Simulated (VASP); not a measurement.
Set up this calculation in VASP 6.6.1, as the native input.

- Task: single point
- Functional: PBEsol
- Potentials or basis: VASP PAW PBE potentials, release 64 (Al)
- Cutoff: 500 eV
- k mesh: 8 × 8 × 8
- Occupations: gaussian, width 0.1 eV
- Spin: no spin polarisation
- Dipole correction: no
- Further INCAR settings: ALGO = Normal; EDIFF = 1e-06; NBANDS = 8

The structure of Al lies in POSCAR:

```
Al
1.0
    0.0000000000      2.0100000000      2.0100000000
    2.0100000000      0.0000000000      2.0100000000
    2.0100000000      2.0100000000      0.0000000000
Al
1
Direct
    0.0000000000      0.0000000000      0.0000000000
```

The input as run:

INCAR

```
SYSTEM = Al
PREC = Accurate
ENCUT = 500
EDIFF = 1E-6
ISMEAR = 0
SIGMA = 0.1
LREAL = .False.
LASPH = .True.
NELM = 120
ALGO = Normal
ISIF = 2
LWAVE = .False.
LCHARG = .False.
GGA = PS
NBANDS = 8
GGA_COMPAT = .False.
```

KPOINTS

```
Automatic mesh
0
Gamma
  8 8 8
  0 0 0
```

Potentials or basis: VASP PAW PBE potentials, release 64 (Al).

Run with:

```console
$ cat potpaw_PBE.64/Al/POTCAR > POTCAR
$ mpirun -np 1 vasp_std > vasp.out
```

Results of the run:

| Quantity | Value |
| --- | --- |
| Pressure | -0.1 GPa |
| Band gap on the k mesh | zero (an odd number of electrons rules out a gap without spin polarisation) |

Caveat: the PAW data sets were made with another functional, which shifts forces and pressure a little.

Run time: 2.1 s on 1 thread of Intel Xeon 8481C, with other jobs on the host, peak memory 0.13 GiB.
